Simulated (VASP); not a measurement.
Set up this calculation in VASP 6.6.1, as the native input.

```yaml
Task: single point
Functional: PBE
Potentials_or_basis: VASP PAW PBE potentials, release 64 (Hf_pv, Ti_sv, O)
Cutoff: 600 eV
k_mesh: 4 × 4 × 2
Occupations: gaussian, width 0.1 eV
Spin: no spin polarisation
Dipole_correction: no
Further_INCAR_settings: ALGO = Normal; EDIFF = 1e-06; NBANDS = 45
```

The structure of HfTi2O6 lies in POSCAR:

```
HfTi2O6
1.0
   -0.0014336844     -5.8154215181      0.0228951474
   -5.1642308083      2.9062848270     -0.0644632969
    0.0271138978      0.0255380466     -6.4833358873
Hf Ti O
1 2 6
Direct
    0.5035364909     -0.0021366002      0.0000674423
    0.4999918697      0.5009308779      0.6618371713
   -0.0030725941      0.5012293225      0.3380404107
    0.5838200487      0.7758529383      0.8282609349
    0.2117621429      0.4401243692      0.5079598645
    0.2007109201      0.7766564257      0.1733302099
    0.8016617317      0.2211218351      0.1770542773
    0.7744881058      0.5658580607      0.4920265022
    0.4271012844      0.2203627707      0.8214231868
```

These files were run (other wordings do the same):

INCAR

```
SYSTEM = HfTi2O6
PREC = Accurate ; ENCUT = 600
EDIFF = 1E-6 ; ISMEAR = 0
SIGMA = 0.1 ; LREAL = .False.
LASPH = .True. ; NELM = 120
ALGO = Normal ; ISIF = 2
LWAVE = .False. ; LCHARG = .False.
GGA = PE ; NBANDS = 45
GGA_COMPAT = .False.
```

KPOINTS

```
regular mesh
0
Gamma
  4 4 2
  0 0 0
```

Potentials or basis: VASP PAW PBE potentials, release 64 (Hf_pv, Ti_sv, O).

Run with:

```sh
$ cat potpaw_PBE.64/Hf_pv/POTCAR potpaw_PBE.64/Ti_sv/POTCAR potpaw_PBE.64/O/POTCAR > POTCAR
$ mpirun -np 1 vasp_std > vasp.out
```

Results of the run:

The pressure is -0.2 GPa and the largest force is 0.203 eV/Å. The band gap on the k mesh is 3.69 eV (least direct gap 3.81 eV).

Caveat: the k points lie up to 0.48 Å⁻¹ apart; spin-orbit coupling is left out, which moves the levels of the heavy elements.

Wall time 7.2 min on 1 thread of Oxide Virtual Turin-like Processor, on a shared host, peak memory 0.42 GiB.
